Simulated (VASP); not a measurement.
Crystal: MoF.

```
Mo F
1.0
     3.22110    0.00000    0.00000
     0.00000    3.22110    0.00000
     0.00000    0.00000    2.49098
Mo F
1 1
Direct
  0.00000 0.00000 0.00000
  0.50000 0.50000 0.50000
```

The cell was generated, and may not be a known phase.

```yaml
Program: VASP 6.6.1
Task: relaxation of cell and atoms
Functional: PBE
Potentials_or_basis: VASP PAW PBE potentials, release 64 (Mo_sv, F)
Cutoff: 600 eV
k_mesh: 18 × 18 × 22
Occupations: gaussian, width 0.1 eV
Spin: no spin polarisation
```

At the start: pressure -0.7 GPa; volume 12.92 Å³/atom.

Problem. Where does the relaxation end?

Solution. Over 6 steps the energy falls by 6.9 meV/atom and the volume is 12.96 Å³/atom (+0.3 %); space group P4/mmm (No. 123, to 0.1 Å) before and after.

The path:
| step | energy change (eV) | largest force (eV/Å) | pressure (GPa) | volume (Å³) |
| --- | --- | --- | --- | --- |
| 1 | 0.0000 | 0.0000 | -0.69 | 25.85 |
| 2 | -0.0122 | 0.0000 | 1.45 | 25.63 |
| 3 | -0.0122 | 0.0000 | 1.50 | 25.62 |
| 4 | -0.0135 | 0.0000 | -0.51 | 26.03 |
| 5 | -0.0137 | 0.0000 | 0.08 | 25.91 |
| 6 | -0.0137 | 0.0000 | -0.03 | 25.92 |

Final structure:
```
Mo F
1.0
     3.25988    0.00000    0.00000
     0.00000    3.25988    0.00000
     0.00000    0.00000    2.43924
Mo F
1 1
Direct
  0.00000 0.00000 0.00000
  0.50000 0.50000 0.50000
```

Caveat: an odd number of electrons without spin polarisation forces a metal; a magnetic or distorted state may lie lower.

The PBE cell relaxation behind this (2 atoms in its input) needed 5.2 min on one MPI rank of Intel Xeon 6975P-C (Granite Rapids). Launch command: `mpirun -np 1 vasp_std > vasp.out`. The host was shared, so the time is rough.
